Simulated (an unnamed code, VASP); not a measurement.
## CsI: VASP beside the unnamed code

Contents of INCAR:

```
ALGO = Normal
EDIFF = 1E-7
EDIFFG = -0.005
ENCUT = 500
GGA = CA
GGA_COMPAT = F
IBRION = 2
ISIF = 3
ISMEAR = 0
LASPH = T
LCHARG = F
LREAL = F
LWAVE = F
NELM = 120
NELMIN = 4
NSW = 70
PREC = Accurate
SIGMA = 0.02
```

KPOINTS

```
k-points
0
Gamma
  6 6 6
```

The input POSCAR:

```
CsI
1.0
    4.6660143501      0.0000000000      0.0000000000
    0.0000000000      4.6660143501      0.0000000000
    0.0000000000      0.0000000000      4.6660143501
Cs I
1 1
Direct
    0.0000000000      0.0000000000      0.0000000000
    0.5000000000      0.5000000000      0.5000000000
```

Input for the unnamed code:

```yaml
crystal:
  lattice:
    - [4.6660143501, 0.0, 0.0]
    - [0.0, 4.6660143501, 0.0]
    - [0.0, 0.0, 4.6660143501]
  atoms:
    - { symbol: Cs, position: [0.0, 0.0, 0.0] }
    - { symbol: I, position: [0.5, 0.5, 0.5] }
basis:
  ecutwfc: 420
kpoints:
  mp_grid: { grid: [6, 6, 6] }
hamiltonian:
  xc: lda
scf:
  occupations: { method: gaussian, width: 0.02 }
output:
  forces: true
  stress: true
  eigenvalues: true
relax:
  adjacent_minimum: "off"
  f_tol: 0.005
  max_steps: 50
  cell: { stress_tol: 0.05 }
```

Alike in both runs: task relaxation of cell and atoms; functional LDA; k mesh 6 × 6 × 6; occupations gaussian, width 0.02 eV; no spin polarisation.

|  | VASP | unnamed code |
| --- | --- | --- |
| version | VASP 6.6.1 | unnamed code |
| potentials or method | VASP PAW LDA potentials, release 64 (Cs_sv, I), cutoff 500 eV | scalar-relativistic, plane waves, PAW |
| valence electrons in the cell | 16 | 26 |

|  | VASP | unnamed code | unnamed code less VASP |
| --- | --- | --- | --- |
| gap on the k mesh at the Fermi level, each at its own relaxed structure (eV) | 3.78 | 3.81 | +0.026 |
| relaxed volume (Å³/atom) | 42.85 | 42.66 | -0.192 |
| relaxed cell length with the largest relative difference (Å) | 4.409 | 4.402 | -0.0066 |

LDA's correlation is that of Perdew and Zunger in VASP and of Perdew and Wang (1992) in the unnamed code. VASP's potentials hold 16 valence electrons a cell and the unnamed code's 26, so a difference there can come from the potentials and not from the codes.

Spin-orbit coupling is off throughout. Noted on VASP's run: the volume moved by over 15 %.

Run times:

- unnamed code: 6.8 s of wall time on 1 thread of an Intel Xeon 6975P-C (Granite Rapids), started by `dft run input.yaml --threads 1 --pin off --max-ram 2560MiB --backend cpu --events-out ev --progress --plain --runs-dir out`.

Each time is that of a single run on a host shared with other jobs, which can slow it. The unnamed code's time covers its whole relaxation, of 6 steps. The unnamed code was a development build. These times show the scale of the cost.
